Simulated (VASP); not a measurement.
A run of VASP 6.6.1 is set up as follows.

The input INCAR:

```
SYSTEM = HfC
PREC = Accurate ; ENCUT = 600
EDIFF = 1E-6 ; ISMEAR = 0
SIGMA = 0.05 ; LREAL = .False.
LASPH = .True. ; NELM = 120
ALGO = Normal ; ISIF = 2
LWAVE = .False. ; LCHARG = .False.
GGA = PE ; NBANDS = 14
GGA_COMPAT = .False.
```

File KPOINTS:

```
Automatic mesh
0
Gamma
  12 12 12
  0 0 0
```

Contents of POSCAR:

```
HfC
1.0
    0.0000000000      2.5230334095      2.5230334095
    2.5230334095      0.0000000000      2.5230334095
    2.5230334095      2.5230334095      0.0000000000
Hf C
1 1
Direct
    0.0000000000      0.0000000000      0.0000000000
    0.2500000000      0.2500000000      0.2500000000
```

Potentials or basis: VASP PAW PBE potentials, release 64 (Hf_pv, C).

The run is started by

```console
$ cat potpaw_PBE.64/Hf_pv/POTCAR potpaw_PBE.64/C/POTCAR > POTCAR
$ mpirun -np 1 vasp_std > vasp.out
```

(1) Predict the band gap on the k mesh.

(2) Estimate the pressure.

## Answers

(1) 0.29 eV.

(2) -0.6 GPa.

Caveat: spin-orbit coupling is left out, which moves the levels of the heavy elements.

Run time: the PBE single point behind this (2 atoms in its input) took 25 s of wall time on one MPI rank of Intel Xeon 8481C. The host was shared, so the time is rough.
